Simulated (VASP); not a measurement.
Write the native input for VASP 6.6.1 that does the following.

* Task: single point
* Functional: PBE
* Potentials or basis: VASP PAW PBE potentials, release 64 (K_sv, Au)
* Cutoff: 500 eV
* k mesh: 12 × 12 × 6
* Occupations: fermi-dirac, width 0.15 eV
* Spin: no spin polarisation
* Dipole correction: no
* Further INCAR settings: ALGO = Normal; EDIFF = 1e-06; NBANDS = 22

The structure of K2Au lies in POSCAR:

```
K2Au
1.0
    4.7983901031      0.0000000293      0.0000000000
   -2.3991950769      4.1555277119      0.0000000000
    0.0000000000      0.0000000000      7.9301991137
K Au
2 1
Direct
    0.3333333333      0.6666666667      0.2362260452
    0.6666666667      0.3333333333      0.7637739548
    0.0000000000      0.0000000000      0.0000000000
```

These files were run (other wordings do the same):

INCAR

```
PREC     = Accurate       # precision mode
ENCUT    = 500            # plane-wave cutoff, eV
EDIFF    = 1E-6           # SCF threshold, eV
ISMEAR   = -1             # smearing method
SIGMA    = 0.15           # smearing width, eV
LREAL    = False          # projectors in reciprocal space
LASPH    = True           # aspherical terms in the spheres
NELM     = 120            # most SCF steps
ALGO     = Normal         # electronic algorithm
ISIF     = 2              # what is computed and relaxed
LWAVE    = False          # write WAVECAR
LCHARG   = False          # write CHGCAR
GGA      = PE             # functional
NBANDS   = 22             # bands
GGA_COMPAT= False
```

KPOINTS

```
Automatic mesh
0
Gamma
  12 12 6
```

Potentials or basis: VASP PAW PBE potentials, release 64 (K_sv, Au).

Command:

```bash
$ cat potpaw_PBE.64/K_sv/POTCAR potpaw_PBE.64/Au/POTCAR > POTCAR
$ mpirun -np 1 vasp_std > vasp.out
```

It gave:

The pressure is 0.0 GPa, the largest force is 0.004 eV/Å and the band gap on the k mesh is zero (an odd number of electrons rules out a gap without spin polarisation).

Caveat: spin-orbit coupling is left out, which moves the levels of the heavy elements.

Wall time 5 min on 1 thread of Intel Xeon 8481C, with other jobs on the host, peak memory 0.47 GiB.
